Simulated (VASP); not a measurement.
# MgZn15Si16P32 (P1) in VASP: single point with HSE06

Aim: the single point of MgZn15Si16P32 with HSE06.

Everything below comes from runs of VASP 6.6.1. Logs are shortened: lines on timing, memory, paths and dates and some standing lists are left out, and cuts for length are marked.

**1. The cell of the first run**

The typed cell holds 64 atoms: a = 10.741 Å, b = 10.744 Å, c = 10.444 Å, α = 90.00°, β = 90.00°, γ = 90.00°.

**2. Single point, HSE06**

Input file POSCAR:

```
MgZn15Si16P32
1.0
   10.7412170000     -0.0000530000     -0.0000140000
   -0.0000530000     10.7440080000     -0.0000140000
   -0.0000130000     -0.0000130000     10.4442020000
Zn Mg Si P
15 1 16 32
Direct
    0.9996480000      0.0003430000      0.0000890000
    0.9998340000      0.5005100000      0.9999930000
    0.4997480000      0.0005150000      0.0002670000
    0.0006240000      0.2496190000      0.2504430000
    0.0005760000      0.7500580000      0.2505430000
    0.5017300000      0.2493470000      0.2506020000
    0.4993950000      0.7504170000      0.2508610000
    0.2502350000      0.9999540000      0.7496850000
    0.2498060000      0.4988740000      0.7496090000
    0.7505430000      0.9997040000      0.7498730000
    0.7512060000      0.5008850000      0.7495200000
    0.2502570000      0.2505050000      0.4997930000
    0.2499390000      0.7501220000      0.5004040000
    0.7496670000      0.2507110000      0.5001910000
    0.7494470000      0.7503640000      0.4999200000
    0.4993460000      0.4999430000      0.9996600000
    0.0005920000      0.0005500000      0.4992680000
    0.0006400000      0.5005340000      0.5007910000
    0.5006120000      0.0005820000      0.4978560000
    0.5007090000      0.5006060000      0.4994160000
    0.2504320000      0.0006970000      0.2495860000
    0.2480000000      0.5003580000      0.2508110000
    0.7505350000      0.0007680000      0.2495480000
    0.7531270000      0.5010260000      0.2508420000
    0.2481370000      0.2479150000      0.9997280000
    0.2481990000      0.7532410000      0.9989140000
    0.7534020000      0.2480430000      0.9987990000
    0.7531380000      0.7529150000      0.0000560000
    0.0006750000      0.2505520000      0.7489920000
    0.0004490000      0.7507840000      0.7491550000
    0.5008690000      0.2481910000      0.7477070000
    0.5002370000      0.7534410000      0.7479190000
    0.1309510000      0.1233130000      0.1246610000
    0.1322810000      0.6256530000      0.1239500000
    0.6332370000      0.1251600000      0.1239600000
    0.6400440000      0.6312320000      0.1301170000
    0.1179510000      0.1249900000      0.6241130000
    0.1180070000      0.6245830000      0.6251710000
    0.6178430000      0.1233420000      0.6231850000
    0.6171990000      0.6252180000      0.6251730000
    0.3603920000      0.3686870000      0.1305590000
    0.3673790000      0.8749810000      0.1247030000
    0.8684620000      0.3742820000      0.1245800000
    0.8695360000      0.8764980000      0.1254030000
    0.3750880000      0.1181860000      0.3743010000
    0.3742260000      0.6172380000      0.3745830000
    0.8745150000      0.1179790000      0.3750190000
    0.8760040000      0.6179290000      0.3762690000
    0.1240510000      0.3827980000      0.3758850000
    0.1255710000      0.8826380000      0.3747670000
    0.6257290000      0.3833470000      0.3740670000
    0.6250880000      0.8825720000      0.3738410000
    0.1245170000      0.3673430000      0.8749300000
    0.1228920000      0.8696880000      0.8742820000
    0.6308550000      0.3606350000      0.8690790000
    0.6251430000      0.8683550000      0.8751190000
    0.3832830000      0.3749010000      0.6244930000
    0.3826460000      0.8767020000      0.6227490000
    0.8824850000      0.3754550000      0.6245190000
    0.8825910000      0.8750730000      0.6238090000
    0.3749830000      0.1322150000      0.8744250000
    0.3694130000      0.6403550000      0.8685830000
    0.8772770000      0.1308440000      0.8736690000
    0.8754470000      0.6332330000      0.8744780000
```

Input file INCAR.step1:

```
ALGO     = Normal         # electronic algorithm
EDIFF    = 1E-5           # SCF threshold, eV
ENCUT    = 520            # plane-wave cutoff, eV
GGA      = PE             # functional
ISIF     = 2              # what is computed and relaxed
ISMEAR   = -1             # smearing method
LASPH    = True           # aspherical terms in the spheres
LCHARG   = False          # write CHGCAR
LREAL    = Auto         
LUSENCCL = False        
LWAVE    = True           # write WAVECAR
NBANDS   = 241            # bands
NELM     = 60             # most SCF steps
PREC     = Accurate       # precision mode
SIGMA    = 0.05           # smearing width, eV
```

Input file INCAR.step2:

```
ALGO     = Normal         # electronic algorithm
EDIFF    = 1E-6           # SCF threshold, eV
ENCUT    = 520            # plane-wave cutoff, eV
GGA      = PE             # functional
HFSCREEN = 0.2079         # screening, 1/A
ISIF     = 2              # what is computed and relaxed
ISMEAR   = -1             # smearing method
ISTART   = 1            
LASPH    = True           # aspherical terms in the spheres
LCHARG   = False          # write CHGCAR
LHFCALC  = True           # exact exchange
LREAL    = Auto         
LUSENCCL = False        
LWAVE    = False          # write WAVECAR
NBANDS   = 241            # bands
NELM     = 60             # most SCF steps
PREC     = Accurate       # precision mode
PRECFOCK = Fast         
SIGMA    = 0.05           # smearing width, eV
```

Input file KPOINTS:

```
k-points
0
Gamma
  1 1 1
```

Potentials or basis: VASP PAW PBE potentials, release 64 (Zn, Mg, Si, P).

On the command line:

```
$ cat potpaw_PBE.64/Zn/POTCAR potpaw_PBE.64/Mg/POTCAR potpaw_PBE.64/Si/POTCAR potpaw_PBE.64/P/POTCAR > POTCAR
$ cp INCAR.step1 INCAR
$ mpirun -np 1 vasp_gam > vasp.out
$ cp INCAR.step2 INCAR
$ mpirun -np 1 vasp_gam > vasp.out
```

OUTCAR:

```text
EDIFF = 1E-6
   ENCUT = 520
   GGA = PE
   HFSCREEN = 0.2079
   ISIF = 2
   ISMEAR = -1
   ISTART = 1
   LASPH = True
   LHFCALC = True
   LREAL = Auto
   NELM = 60
   PREC = Accurate
   PRECFOCK = Fast

 ion  position               nearest neighbor table
   1  1.000  0.000  0.000-  33 2.33  44 2.33  63 2.33  54 2.33
   2  1.000  0.501  1.000-  34 2.35  43 2.35  64 2.35  53 2.36
   3  0.500  0.001  0.000-  35 2.35  61 2.35  42 2.35  56 2.35
   4  0.001  0.250  0.250-  49 2.35  33 2.35  47 2.35  43 2.35
   5  0.001  0.750  0.251-  50 2.35  48 2.35  44 2.35  34 2.35
   6  0.502  0.249  0.251-  45 2.35  51 2.35  41 2.35  35 2.35
[... 56 lines left out ...]
  63  0.877  0.131  0.874-  27 2.25  29 2.26   1 2.33  10 2.35
  64  0.875  0.633  0.874-  28 2.26  30 2.26  11 2.35   2 2.35

  LATTYP: Found a simple orthorhombic cell.
 ALAT       =    10.4442020000
 B/A-ratio  =     1.0284382665
 C/A-ratio  =     1.0287054961

  Lattice vectors:

 A1 = (  -0.0000130000,  -0.0000130000,  10.4442020000)
 A2 = (  10.7412170000,  -0.0000530000,  -0.0000140000)
 A3 = (  -0.0000530000,  10.7440080000,  -0.0000140000)

Analysis of symmetry for initial positions (statically):
=====================================================================
 Subroutine PRICEL returns:
 Original cell was already a primitive cell.

 Routine SETGRP: Setting up the symmetry group for a
 simple orthorhombic supercell.

 Subroutine GETGRP returns: Found  1 space group operations
 (whereof  1 operations were pure point group operations)
 out of a pool of  8 trial point group operations.

The static configuration has the point symmetry C_1 .

Analysis of symmetry for dynamics (positions and initial velocities):
=====================================================================
 Subroutine PRICEL returns:
 Original cell was already a primitive cell.

 Routine SETGRP: Setting up the symmetry group for a
 simple orthorhombic supercell.

 Subroutine GETGRP returns: Found  1 space group operations
 (whereof  1 operations were pure point group operations)
 out of a pool of  8 trial point group operations.

The dynamic configuration has the point symmetry C_1 .

 Subroutine INISYM returns: Found  1 space group operations
 (whereof  1 operations are pure point group operations),
 and found     1 'primitive' translations

----------------------------------------------------------------------------------------

                                     Primitive cell

  volume of cell :    1205.2998

  direct lattice vectors                    reciprocal lattice vectors
    10.741217000 -0.000053000 -0.000014000     0.093099320  0.000000459  0.000000116
    -0.000053000 10.744008000 -0.000014000     0.000000459  0.093075135  0.000000116
    -0.000013000 -0.000013000 10.444202000     0.000000125  0.000000125  0.095746903

  length of vectors
    10.741217000 10.744008000 10.444202000     0.093099320  0.093075135  0.095746903

  position of ions in fractional coordinates (direct lattice)
     0.999648000  0.000343000  0.000089000
     0.999834000  0.500510000  0.999993000
     0.499748000  0.000515000  0.000267000
     0.000624000  0.249619000  0.250443000
     0.000576000  0.750058000  0.250543000
     0.501730000  0.249347000  0.250602000
[... 56 lines left out ...]
     0.877277000  0.130844000  0.873669000
     0.875447000  0.633233000  0.874478000

  ion indices of the primitive-cell ions
   primitive index   ion index
                 1           1
                 2           2
                 3           3
                 4           4
                 5           5
                 6           6
[... 56 lines left out ...]
                63          63
                64          64

----------------------------------------------------------------------------------------

 KPOINTS: k-points

Automatic generation of k-mesh.
 Grid dimensions read from file:
 generate k-points for:    1    1    1

 Generating k-lattice:

  Cartesian coordinates                     Fractional coordinates (reciprocal lattice)
     0.093099320  0.000000459  0.000000116     1.000000000  0.000000000  0.000000000
     0.000000459  0.093075135  0.000000116    -0.000000000  1.000000000  0.000000000
     0.000000125  0.000000125  0.095746903     0.000000000 -0.000000000  1.000000000

  Length of vectors
     0.093099320  0.093075135  0.095746903

  Shift w.r.t. Gamma in fractional coordinates (k-lattice)
     0.000000000  0.000000000  0.000000000

 Subroutine IBZKPT returns following result:
 ===========================================

 Found      1 irreducible k-points:

 Following reciprocal coordinates:
            Coordinates               Weight
  0.000000  0.000000  0.000000      1.000000
   k-points           NKPTS =      1   k-points in BZ     NKDIM =      1   number of bands    NBANDS=    241
   number of dos      NEDOS =    301   number of ions     NIONS =     64
   total plane-waves  NPLWV = 512000
   dimension x,y,z NGX =    80 NGY =   80 NGZ =   80
   dimension x,y,z NGXF=   160 NGYF=  160 NGZF=  160
   ions per type =              15   1  16  32
   NGX,Y,Z   is equivalent  to a cutoff of  12.38, 12.38, 12.73 a.u.
   NGXF,Y,Z  is equivalent  to a cutoff of  24.76, 24.76, 25.47 a.u.
 SYSTEM =  unknown system
   PREC   = accura    normal or accurate (medium, high low for compatibility)
   ISTART =      1    job   : 0-new  1-cont  2-samecut
   ICHARG =      0    charge: 1-file 2-atom 10-const
   ISPIN  =      1    spin polarized calculation?
   LNONCOLLINEAR =      F non collinear calculations
   LSORBIT =      F    spin-orbit coupling
   LASPH  =      T    aspherical Exc in radial PAW
   ENCUT  =  520.0 eV  38.22 Ry    6.18 a.u.  19.97 19.98 19.42*2*pi/ulx,y,z
   NELM   =     60;   NELMIN=  2; NELMDL=  0     # of ELM steps
   EDIFF  = 0.1E-05   stopping-criterion for ELM
   LREAL  =      T    real-space projection
   EDIFFG = 0.1E-04   stopping-criterion for IOM
   NSW    =      0    number of steps for IOM
   IBRION =     -1    ionic relax: 0-MD 1-quasi-New 2-CG
   NFREE  =      0    steps in history (QN), initial steepest desc. (CG)
   ISIF   =      2    stress and relaxation
   ISYM   =      3    0-nonsym 1-usesym 2-fastsym
   POTIM  = 0.5000    time-step for ionic-motion
   TEBEG  =    0.0;   TEEND  =   0.0 temperature during run
   PSTRESS=    0.0 pullay stress
   NELECT =     406.0000    total number of electrons
   NUPDOWN=      -1.0000    fix difference up-down
   EMIN   =  10.00;   EMAX   =-10.00  energy-range for DOS
   EFERMI =   0.00;   METHOD = LEGACY
   ISMEAR =    -1;   SIGMA  =   0.05  broadening in eV -4-tet -1-fermi 0-gaus
   EFERMI_NEDOS =   21; number of points for ismear=-14 and -15
   IALGO  =     38    algorithm
   IMIX   =      1    mixing-type and parameters
     AMIX     =   0.40;   BMIX     =  1.00
     AMIX_MAG =   1.60;   BMIX_MAG =  1.00
  volume/ion in A,a.u.               =      18.83       127.09
  Fermi-wavevector in a.u.,A,eV,Ry     =   1.139074  2.152537 17.653407  1.297489
  Thomas-Fermi vector in A             =   2.275778
   LORBIT       =      0    0 simple, 1 ext, 2 COOP (PROOUT), +10 PAW based schemes
   GGA     = PE    functional components
   LHFCALC =     T    Hartree Fock is set to
   PRECFOCK=fast      Normal, Fast or Accurate (Low or Medium for compatibility)
   ENCUT4O =  -1.0   cutoff for four orbital integrals eV
   NKREDX  =     1    reduce k-point grid by
   NKREDY  =     1    reduce k-point grid by
   NKREDZ  =     1    reduce k-point grid by
   AEXX    =    0.2500 exact exchange contribution
   HFSCREEN=    0.2079 screening length (either q_TF or 0.3 A-1)
   HFSCREENC=   0.2079 screening length for correlation (either q_TF or 0.3 A-1)
   ENCUTFOCK=  -1.0 apply spherical cutoff to Coloumb kernel
   IVDW    =     0    specifies the selected vdW correction
   LEPSILON=     F    determine dielectric tensor
   LRPA    =     F    only Hartree local field effects (RPA)
 non-spin polarized calculation
  energy-cutoff  :      520.00
  volume of cell :     1205.30
 maximum number of plane-waves:     16222
 NGX is ok and might be reduce to    80
  NGX = 42; NGY = 42; NGZ = 40

 number of electron     406.0000242 magnetization

 Free energy of the ion-electron system (eV)
  ---------------------------------------------------
  ext. energy  EPLUGINS =         0.00000000
  ---------------------------------------------------
  free energy    TOTEN  =      -347.86370160 eV

  energy without entropy =     -347.86370159  energy(sigma->0) =     -347.86370160

 E-fermi :   5.2232     XC(G=0):  -8.1210

 val. band max:        4.2300207714   @ k =   0.0000   0.0000   0.0000
 cond. band min:       6.2094998787   @ k =   0.0000   0.0000   0.0000
 fundamental gap:      1.9794791073
 Fermi energy:         5.2232007506

 k-point     1 :       0.0000    0.0000    0.0000
  band No.  band energies     occupation
      1     -10.1497      2.00000
      2      -9.3242      2.00000
      3      -9.3126      2.00000
      4      -9.3123      2.00000
      5      -9.2990      2.00000
      6      -9.0632      2.00000
[... 207 lines left out ...]
    214       7.1246      0.00000
    215       7.1289      0.00000
 [bands above 215 left out]

------------------------ aborting loop because EDIFF is reached ----------------------------------------

  FORCE on cell =-STRESS in cart. coord.  units (eV):
  Direction    XX          YY          ZZ          XY          YZ          ZX
  --------------------------------------------------------------------------------------
  -------------------------------------------------------------------------------------
  Total       15.9030064     15.7389486     11.2471633      0.6369686      0.6295230      0.6228572
  in kB       21.1395013     20.9214231     14.9505960      0.8467077      0.8368105      0.8279498
  external PRESSURE =      19.0038401 kB  Pullay stress =       0.0000000 kB

 VOLUME and BASIS-vectors are now :
 -----------------------------------------------------------------------------
  energy-cutoff  :      520.00
  volume of cell :     1205.30
      direct lattice vectors                 reciprocal lattice vectors
    10.741217000 -0.000053000 -0.000014000     0.093099320  0.000000459  0.000000116
    -0.000053000 10.744008000 -0.000014000     0.000000459  0.093075135  0.000000116
    -0.000013000 -0.000013000 10.444202000     0.000000125  0.000000125  0.095746903

 POSITION                                       TOTAL-FORCE (eV/Angst)
 -----------------------------------------------------------------------------------
     10.73744      0.00363      0.00092         0.007660     -0.019436     -0.016769
     10.73939      5.37742     10.44411        -0.001212     -0.019382     -0.025481
      5.36790      0.00551      0.00278         0.006138     -0.019228     -0.024652
      0.00669      2.68191      2.61567        -0.016510      0.001411     -0.018008
      0.00614      8.05863      2.61671        -0.010732     -0.001950     -0.022946
      5.38917      2.67896      2.61733        -0.017489     -0.001292     -0.024365
[... 56 lines left out ...]
      9.42300      1.40573      9.12476         0.016008      0.534328      0.005689
      9.40332      6.80340      9.13320         0.019941      0.535444      0.017368
 -----------------------------------------------------------------------------------
    total drift:                               -0.001450     -0.002011     -0.002529

  FREE ENERGIE OF THE ION-ELECTRON SYSTEM (eV)
  ---------------------------------------------------
  free  energy   TOTEN  =      -347.8637016041 eV

  energy  without entropy=     -347.8637015925  energy(sigma->0) =     -347.86370160
```

Run time: 4.8 min. Hardware: 1 × NVIDIA H100 80GB with 1 thread of Intel Xeon Platinum 8481C at 2.70GHz (Sapphire Rapids), shared host; peak memory 1.7 GiB.

What came out:

```
Free energy            : -347.8637 eV
Pressure               : 1.9 GPa
Largest force          : 0.546 eV/Å
Band gap on the k mesh : 1.98 eV
```

Forces in eV/Å, atoms in the order of the input:
```
Zn   0.008 -0.019 -0.017
Zn  -0.001 -0.019 -0.025
Zn   0.006 -0.019 -0.025
Zn  -0.017  0.001 -0.018
Zn  -0.011 -0.002 -0.023
Zn  -0.017 -0.001 -0.024
Zn  -0.022  0.001 -0.030
Zn  -0.021  0.004 -0.027
Zn  -0.007  0.001 -0.021
Zn  -0.007  0.003 -0.037
Zn  -0.017  0.008 -0.028
Zn   0.000 -0.013 -0.024
Zn  -0.003 -0.013 -0.021
Zn   0.008 -0.018 -0.017
Zn   0.000 -0.012 -0.026
Mg   0.037  0.031  0.015
Si  -0.080 -0.052 -0.011
Si  -0.083 -0.039 -0.016
Si  -0.078 -0.059 -0.012
Si  -0.085 -0.052 -0.014
Si  -0.051 -0.086 -0.005
Si  -0.047 -0.086 -0.015
Si  -0.037 -0.076 -0.017
Si  -0.057 -0.081 -0.017
Si  -0.076 -0.022  0.003
Si  -0.062 -0.059 -0.019
Si  -0.105 -0.058 -0.018
Si  -0.079 -0.061 -0.021
Si  -0.054 -0.085 -0.012
Si  -0.052 -0.068 -0.011
Si  -0.027 -0.074  0.006
Si  -0.058 -0.093 -0.013
P    0.514  0.020  0.014
P    0.515  0.027  0.015
P    0.538  0.024  0.010
P    0.336 -0.142 -0.144
P   -0.466  0.061  0.029
P   -0.456  0.042  0.027
P   -0.469  0.069  0.028
P   -0.465  0.065  0.025
P   -0.318  0.167 -0.100
P   -0.464  0.055  0.025
P   -0.455  0.076  0.022
P   -0.452  0.075  0.021
P    0.064 -0.463  0.016
P    0.069 -0.468  0.015
P    0.056 -0.468  0.035
P    0.071 -0.482  0.034
P    0.018  0.532  0.002
P    0.023  0.536  0.012
P    0.026  0.545  0.001
P    0.004  0.521  0.023
P    0.067 -0.470  0.023
P    0.051 -0.457  0.017
P   -0.075 -0.336  0.131
P    0.058 -0.456  0.038
P    0.531  0.023  0.023
P    0.544  0.018  0.005
P    0.520  0.025  0.020
P    0.529  0.019  0.013
P    0.020  0.524  0.011
P    0.128  0.366  0.126
P    0.016  0.534  0.006
P    0.020  0.535  0.017
```

Caveat: the k points lie up to 0.60 Å⁻¹ apart; the PAW data sets were made with another functional, which shifts forces and pressure a little; an odd mesh through Γ misses points on the zone boundary, where band edges can lie.
